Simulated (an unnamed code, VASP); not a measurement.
**AlAs in VASP and in the unnamed code**

```xyz
2
Lattice="0.0000 2.8304 2.8304 2.8304 0.0000 2.8304 2.8304 2.8304 0.0000" Properties=species:S:1:pos:R:3 pbc="T T T"
As    4.2456    4.2456    4.2456
Al    0.0000    0.0000    0.0000
```

Alike in both runs: task single point; functional PBE; k mesh 5 × 5 × 5; occupations fermi-dirac, width 0.04 eV; no spin polarisation.

|  | VASP | unnamed code |
| --- | --- | --- |
| version | VASP 6.6.1 | unnamed code |
| potentials or method | VASP PAW PBE potentials, release 64 (As, Al), cutoff 500 eV | all-electron LAPW, scalar-relativistic |

The unnamed code gave:

| Quantity | Value |
| --- | --- |
| gap on the k mesh at the Fermi level (eV) | 1.65 |
| least direct gap on the mesh (eV) | 2.05 |
| pressure (GPa) | 2.7 |

Task: Which values does VASP return?

Result: gap on the k mesh at the Fermi level (eV): 1.64; least direct gap on the mesh (eV): 2.06; pressure (GPa): 2.8.

The unnamed code ran all-electron here, and VASP with PAW potentials.

Cost of the runs:

|  | VASP | unnamed code |
| --- | --- | --- |
| wall time | not given | 2.2 s |
| run on | 1 core | 1 thread |
| processor | Intel Xeon Platinum 8488C (Sapphire Rapids) | Arm Neoverse V2 |
| launch command | `mpirun -np 1 vasp_std > vasp.out` | `dft run input.yaml --threads 1 --pin off --max-ram 3072MiB --backend cpu --events-out ev --progress --plain --runs-dir out` |

Each run was timed once on a shared host, so it is rough. A time includes anything else that the run computed. The unnamed code was a development build. These times show the scale of the cost.
